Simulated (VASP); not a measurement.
Runs of VASP 6.6.1 on Se. The structure is that of space group P3_221 (No. 154), or close to it. The cells are those of the table. 

```tsv
task	cell	cutoff (eV)	gap on the mesh (eV)	pressure (GPa)	largest force (eV/Å)
single point	a = 4.266, b = 4.266, c = 4.848 Å, angles 90.0, 90.0, 120.0°, 3 atoms	520	(a)	6.2	1.80
electric field gradients	a = 4.355, b = 4.355, c = 4.949 Å, angles 90.0, 90.0, 120.0°, 3 atoms	520	(b)	1.6	0.98
single point	a = 4.296, b = 4.296, c = 4.883 Å, angles 90.0, 90.0, 120.0°, 3 atoms	520	1.05	4.5	1.50
single point	a = 4.370, b = 4.370, c = 4.966 Å, angles 90.0, 90.0, 120.0°, 3 atoms	520	1.00	(c)	0.86
electric field gradients	a = 4.442, b = 4.442, c = 4.949 Å, angles 90.0, 90.0, 120.0°, 3 atoms	400	1.09	-0.3	0.55
```

Alike in all rows: level LDA; potentials or basis VASP PAW LDA potentials, release 64 (Se); no spin polarisation; k mesh 8 × 8 × 6; smearing fermi-dirac 0.03 eV.

Question: Fill in the values left out.

Answer: (a) 1.08; (b) 1.01; (c) 1.0.

Caveats: forces of over 1 eV/Å act on the atoms, so gaps and moduli don't describe the material at rest (at least some runs); the stress differs along the axes, from 4 to 10 GPa (at least some runs); the cell stands under pressure (at least some runs).

A k mesh can miss the band edges, and the runs leave out spin-orbit coupling on Se.

Cost: 5 timed runs behind this (inputs of 3 atoms) took 23 to 57 s of wall time each (median 26 s), on one MPI rank of Intel Xeon 8259CL or Intel Xeon 8481C. Launch command: `mpirun -np 1 vasp_std > vasp.out`. The hosts were shared, so the times are rough.
